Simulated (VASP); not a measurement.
# MnS (F-43m) in VASP: notebook

The runs below take MnS through single point, with PBEsol.

Program: VASP 6.6.1. These are calculated values, not measurements. Logs are shortened: lines on timing, memory, paths and dates and some standing lists are left out, and cuts for length are marked.

**1. The cell of the first run**

The structure is cubic, space group F-43m (No. 216). Conventional cell: a = 5.308 Å, b = 5.308 Å, c = 5.308 Å, α = 90.00°, β = 90.00°, γ = 90.00°. Within 3.0 Å of Mn (site symmetry -43m) lie 4 S at 2.30 Å. Within 3.0 Å of S (site symmetry -43m) lie 4 Mn at 2.30 Å.

**2. Single point, PBEsol, collinear spin, ferromagnetic start (18.70 Å³/atom)**

File INCAR:

```
ALGO = Normal ; EDIFF = 1E-6
ENCUT = 520 ; GGA = PS
ISIF = 2 ; ISMEAR = 0
ISPIN = 2 ; LASPH = True
LCHARG = False ; LMAXMIX = 4
LORBIT = 11 ; LREAL = False
LWAVE = False ; MAGMOM = 0.438 0
NBANDS = 20 ; NELM = 150
NUPDOWN = 0.4375 ; PREC = Accurate
SIGMA = 0.15
```

File KPOINTS:

```
k-points
0
Gamma
  16 16 16
```

File POSCAR:

```
MnS
1.0
    0.0000000000      2.6540935901      2.6540935901
    2.6540935901      0.0000000000      2.6540935901
    2.6540935901      2.6540935901      0.0000000000
Mn S
1 1
Direct
    0.0000000000      0.0000000000      0.0000000000
    0.7500000000      0.7500000000      0.7500000000
```

Potentials or basis: VASP PAW PBE potentials, release 64 (Mn_pv, S).

Run with:

```console
> cat potpaw_PBE.64/Mn_pv/POTCAR potpaw_PBE.64/S/POTCAR > POTCAR
> mpirun -np 1 vasp_std > vasp.out
```

OUTCAR:

```text
EDIFF = 1E-6
   ENCUT = 520
   GGA = PS
   ISIF = 2
   ISMEAR = 0
   ISPIN = 2
   LASPH = True
   LORBIT = 11
   LREAL = False
   NELM = 150
   NUPDOWN = 0.4375
   PREC = Accurate

 ion  position               nearest neighbor table
   1  0.000  0.000  0.000-   2 2.30   2 2.30   2 2.30   2 2.30
   2  0.750  0.750  0.750-   1 2.30   1 2.30   1 2.30   1 2.30

  LATTYP: Found a face centered cubic cell.
 ALAT       =     5.3081871802

  Lattice vectors:

 A1 = (   0.0000000000,   2.6540935901,   2.6540935901)
 A2 = (   2.6540935901,   0.0000000000,   2.6540935901)
 A3 = (   2.6540935901,   2.6540935901,   0.0000000000)

Analysis of symmetry for initial positions (statically):
=====================================================================
 Subroutine PRICEL returns:
 Original cell was already a primitive cell.

 Routine SETGRP: Setting up the symmetry group for a
 face centered cubic supercell.

 Subroutine GETGRP returns: Found 24 space group operations
 (whereof 24 operations were pure point group operations)
 out of a pool of 48 trial point group operations.

The static configuration has the point symmetry T_d .

Analysis of symmetry for dynamics (positions and initial velocities):
=====================================================================
 Subroutine PRICEL returns:
 Original cell was already a primitive cell.

 Routine SETGRP: Setting up the symmetry group for a
 face centered cubic supercell.

 Subroutine GETGRP returns: Found 24 space group operations
 (whereof 24 operations were pure point group operations)
 out of a pool of 48 trial point group operations.

The dynamic configuration has the point symmetry T_d .

Analysis of structural, dynamic, and magnetic symmetry:
=====================================================================
 Subroutine PRICEL returns:
 Original cell was already a primitive cell.

 Routine SETGRP: Setting up the symmetry group for a
 face centered cubic supercell.

 Subroutine GETGRP returns: Found 24 space group operations
 (whereof 24 operations were pure point group operations)
 out of a pool of 48 trial point group operations.

The overall configuration has the point symmetry T_d .

 Subroutine INISYM returns: Found 24 space group operations
 (whereof 24 operations are pure point group operations),
 and found     1 'primitive' translations

----------------------------------------------------------------------------------------

                                     Primitive cell

  volume of cell :      37.3920

  direct lattice vectors                    reciprocal lattice vectors
     0.000000000  2.654093590  2.654093590    -0.188388232  0.188388232  0.188388232
     2.654093590  0.000000000  2.654093590     0.188388232 -0.188388232  0.188388232
     2.654093590  2.654093590  0.000000000     0.188388232  0.188388232 -0.188388232

  length of vectors
     3.753455151  3.753455151  3.753455151     0.326297990  0.326297990  0.326297990

  position of ions in fractional coordinates (direct lattice)
     0.000000000  0.000000000  0.000000000
     0.750000000  0.750000000  0.750000000

  ion indices of the primitive-cell ions
   primitive index   ion index
                 1           1
                 2           2

----------------------------------------------------------------------------------------

 KPOINTS: k-points

Automatic generation of k-mesh.
 Grid dimensions read from file:
 generate k-points for:   16   16   16

 Generating k-lattice:

  Cartesian coordinates                     Fractional coordinates (reciprocal lattice)
    -0.011774265  0.011774265  0.011774265     0.062500000  0.000000000  0.000000000
     0.011774265 -0.011774265  0.011774265     0.000000000  0.062500000  0.000000000
     0.011774265  0.011774265 -0.011774265     0.000000000  0.000000000  0.062500000

  Length of vectors
     0.020393624  0.020393624  0.020393624

  Shift w.r.t. Gamma in fractional coordinates (k-lattice)
     0.000000000  0.000000000  0.000000000

 Subroutine IBZKPT returns following result:
 ===========================================

 Found    145 irreducible k-points:

 Following reciprocal coordinates:
            Coordinates               Weight
  0.000000  0.000000  0.000000      1.000000
  0.062500  0.000000  0.000000      8.000000
  0.125000  0.000000  0.000000      8.000000
  0.187500  0.000000  0.000000      8.000000
  0.250000  0.000000  0.000000      8.000000
  0.312500  0.000000  0.000000      8.000000
[... 16 lines left out ...]
 -0.125000  0.062500  0.000000     24.000000
 -0.062500  0.062500  0.000000     12.000000
 [... further k-points ...]
   k-points           NKPTS =    145   k-points in BZ     NKDIM =    145   number of bands    NBANDS=     20
   number of dos      NEDOS =    301   number of ions     NIONS =      2
   total plane-waves  NPLWV =  21952
   dimension x,y,z NGX =    28 NGY =   28 NGZ =   28
   dimension x,y,z NGXF=    56 NGYF=   56 NGZF=   56
   ions per type =               1   1
   NGX,Y,Z   is equivalent  to a cutoff of  12.40, 12.40, 12.40 a.u.
   NGXF,Y,Z  is equivalent  to a cutoff of  24.80, 24.80, 24.80 a.u.
 SYSTEM =  unknown system
   PREC   = accura    normal or accurate (medium, high low for compatibility)
   ISTART =      0    job   : 0-new  1-cont  2-samecut
   ICHARG =      2    charge: 1-file 2-atom 10-const
   ISPIN  =      2    spin polarized calculation?
   LNONCOLLINEAR =      F non collinear calculations
   LSORBIT =      F    spin-orbit coupling
   LASPH  =      T    aspherical Exc in radial PAW
   ENCUT  =  520.0 eV  38.22 Ry    6.18 a.u.   6.98  6.98  6.98*2*pi/ulx,y,z
   NELM   =    150;   NELMIN=  2; NELMDL= -5     # of ELM steps
   EDIFF  = 0.1E-05   stopping-criterion for ELM
   LREAL  =      F    real-space projection
   EDIFFG = 0.1E-04   stopping-criterion for IOM
   NSW    =      0    number of steps for IOM
   IBRION =     -1    ionic relax: 0-MD 1-quasi-New 2-CG
   NFREE  =      0    steps in history (QN), initial steepest desc. (CG)
   ISIF   =      2    stress and relaxation
   ISYM   =      2    0-nonsym 1-usesym 2-fastsym
   POTIM  = 0.5000    time-step for ionic-motion
   TEBEG  =    0.0;   TEEND  =   0.0 temperature during run
   PSTRESS=    0.0 pullay stress
   NELECT =      19.0000    total number of electrons
   NUPDOWN=       0.4375    fix difference up-down
   EMIN   =  10.00;   EMAX   =-10.00  energy-range for DOS
   EFERMI =   0.00;   METHOD = LEGACY
   ISMEAR =     0;   SIGMA  =   0.15  broadening in eV -4-tet -1-fermi 0-gaus
   EFERMI_NEDOS =   21; number of points for ismear=-14 and -15
   IALGO  =     38    algorithm
   IMIX   =      4    mixing-type and parameters
     AMIX     =   0.40;   BMIX     =  1.00
     AMIX_MAG =   1.60;   BMIX_MAG =  1.00
  volume/ion in A,a.u.               =      18.70       126.17
  Fermi-wavevector in a.u.,A,eV,Ry     =   1.306371  2.468683 23.219766  1.706605
  Thomas-Fermi vector in A             =   2.437177
   LORBIT       =     11    0 simple, 1 ext, 2 COOP (PROOUT), +10 PAW based schemes
   GGA     = PS    functional components
   LHFCALC =     F    Hartree Fock is set to
   AEXX    =    0.0000 exact exchange contribution
   IVDW    =     0    specifies the selected vdW correction
   LEPSILON=     F    determine dielectric tensor
   LRPA    =     F    only Hartree local field effects (RPA)
 spin polarized calculation
 Gauss-broadening in eV      SIGMA  =   0.15
  energy-cutoff  :      520.00
  volume of cell :       37.39
 maximum number of plane-waves:      1036
   NGX = 13   NGY = 13   NGZ = 13

 number of electron      19.0000008 magnetization       0.4375016

 Free energy of the ion-electron system (eV)
  ---------------------------------------------------
  ext. energy  EPLUGINS =         0.00000000
  ---------------------------------------------------
  free energy    TOTEN  =       -14.18105025 eV

  energy without entropy =      -14.14628306  energy(sigma->0) =      -14.16366666

 E-fermi :   5.1662     XC(G=0): -10.3861

 val. band max:        5.1613381030   @ k =  -0.4375   0.2500   0.1250
 cond. band min:       5.1363581103   @ k =   0.5000   0.5000   0.0000
 fundamental gap:     -0.0249799928
 Fermi energy:         5.1195793201

 spin component 1

 k-point     1 :       0.0000    0.0000    0.0000
  band No.  band energies     occupation
      1     -42.7266      1.00000
      2     -42.7266      1.00000
      3     -42.7266      1.00000
      4      -9.1358      1.00000
      5       1.0552      1.00000
      6       1.0552      1.00000
[... 12 lines left out ...]
     19      19.1516      0.00000
     20      19.7168      0.00000
[... 507 lines left out ...]
 k-point    24 :      -0.0625    0.0625    0.0000
  band No.  band energies     occupation
      1     -42.7275      1.00000
      2     -42.7269      1.00000
      3     -42.7267      1.00000
      4      -9.0591      1.00000
      5       0.8676      1.00000
      6       1.0692      1.00000
[... 12 lines left out ...]
     19      18.9958      0.00000
     20      19.9886      0.00000

 [... further k-points ...]

 spin component 2

 k-point     1 :       0.0000    0.0000    0.0000
  band No.  band energies     occupation
      1     -42.2815      1.00000
      2     -42.2815      1.00000
      3     -42.2815      1.00000
      4      -9.1423      1.00000
      5       1.1482      1.00000
      6       1.1482      1.00000
[... 12 lines left out ...]
     19      19.1694      0.00000
     20      19.7635      0.00000
[... 507 lines left out ...]
 k-point    24 :      -0.0625    0.0625    0.0000
  band No.  band energies     occupation
      1     -42.2824      1.00000
      2     -42.2818      1.00000
      3     -42.2816      1.00000
      4      -9.0662      1.00000
      5       0.9516      1.00000
      6       1.1593      1.00000
[... 12 lines left out ...]
     19      19.0213      0.00000
     20      20.0402      0.00000

 [... further k-points ...]

------------------------ aborting loop because EDIFF is reached ----------------------------------------

  FORCE on cell =-STRESS in cart. coord.  units (eV):
  Direction    XX          YY          ZZ          XY          YZ          ZX
  --------------------------------------------------------------------------------------
  -------------------------------------------------------------------------------------
  Total       -4.7545784     -4.7545784     -4.7545784      0.0000000      0.0000000     -0.0000000
  in kB     -203.7247981   -203.7247981   -203.7247981      0.0000000      0.0000000     -0.0000000
  external PRESSURE =    -203.7247981 kB  Pullay stress =       0.0000000 kB

 VOLUME and BASIS-vectors are now :
 -----------------------------------------------------------------------------
  energy-cutoff  :      520.00
  volume of cell :       37.39
      direct lattice vectors                 reciprocal lattice vectors
     0.000000000  2.654093590  2.654093590    -0.188388232  0.188388232  0.188388232
     2.654093590  0.000000000  2.654093590     0.188388232 -0.188388232  0.188388232
     2.654093590  2.654093590  0.000000000     0.188388232  0.188388232 -0.188388232

 POSITION                                       TOTAL-FORCE (eV/Angst)
 -----------------------------------------------------------------------------------
      0.00000      0.00000      0.00000         0.000000     -0.000000     -0.000000
      3.98114      3.98114      3.98114        -0.000000      0.000000      0.000000
 -----------------------------------------------------------------------------------
    total drift:                               -0.000000     -0.000000     -0.000001

  FREE ENERGIE OF THE ION-ELECTRON SYSTEM (eV)
  ---------------------------------------------------
  free  energy   TOTEN  =       -14.1810502545 eV

  energy  without entropy=      -14.1462830561  energy(sigma->0) =      -14.16366666

 total charge

# of ion       s       p       d       tot
------------------------------------------
    1        0.283   6.214   5.176  11.673
    2        1.310   2.321   0.000   3.631
--------------------------------------------------
tot          1.593   8.535   5.176  15.304

 magnetization (x)

# of ion       s       p       d       tot
------------------------------------------
    1        0.008   0.004   0.430   0.442
    2       -0.001  -0.019   0.000  -0.021
--------------------------------------------------
tot          0.007  -0.015   0.430   0.421
```

Wall time 2.7 min (1 thread of Intel Xeon Platinum 8259CL at 2.50GHz (Skylake/Cascade Lake), shared host); peak memory 0.29 GiB.

Results:

```
Free energy                                           : -14.1811 eV
Pressure                                              : -20.4 GPa
Net moment                                            : 0.44 μB per cell
Site moments                                          : Mn +0.44; S -0.02 μB
Valence electrons inside the program's atomic spheres : Mn 11.67; S 3.63
```

Caveat: the cell stands under tension; the PAW data sets were made with another functional, which shifts forces and pressure a little; the total moment is fixed, so each spin has its own Fermi level and the state may be an excited one; a cell with one magnetic atom can't hold antiferromagnetic order, which such compounds often take.

**3. Single point, PBEsol, collinear spin, ferromagnetic start (18.70 Å³/atom)**

File INCAR:

```
PREC = Accurate
ENCUT = 520
EDIFF = 1E-6
ISMEAR = 0
SIGMA = 0.15
LREAL = False
LASPH = True
NELM = 150
ALGO = Normal
ISIF = 2
LWAVE = False
LCHARG = True
ISPIN = 2
MAGMOM = 1.312 0
LORBIT = 11
NUPDOWN = 1.3125
LMAXMIX = 4
GGA = PS
LELF = True
LVHAR = True
NBANDS = 20
```

File KPOINTS:

```
regular mesh
0
Gamma
  16 16 16
```

POSCAR is that of step 2.

Potentials or basis: VASP PAW PBE potentials, release 64 (Mn_pv, S).

Run with:

```console
> cat potpaw_PBE.64/Mn_pv/POTCAR potpaw_PBE.64/S/POTCAR > POTCAR
> mpirun -np 1 vasp_std > vasp.out
```

Wall time 2.6 min (1 thread of Intel Xeon Platinum 8259CL at 2.50GHz (Skylake/Cascade Lake), shared host); peak memory 0.29 GiB.

The run converged. Its results:

```
Free energy                                           : -14.2372 eV
Pressure                                              : -17.8 GPa
Net moment                                            : 1.31 μB per cell
Site moments                                          : Mn +1.34; S -0.07 μB
Valence electrons inside the program's atomic spheres : Mn 11.66; S 3.64
```

Caveat: the cell stands under tension; the PAW data sets were made with another functional, which shifts forces and pressure a little; the total moment is fixed, so each spin has its own Fermi level and the state may be an excited one; a cell with one magnetic atom can't hold antiferromagnetic order, which such compounds often take.

[end of part 1 of 2]
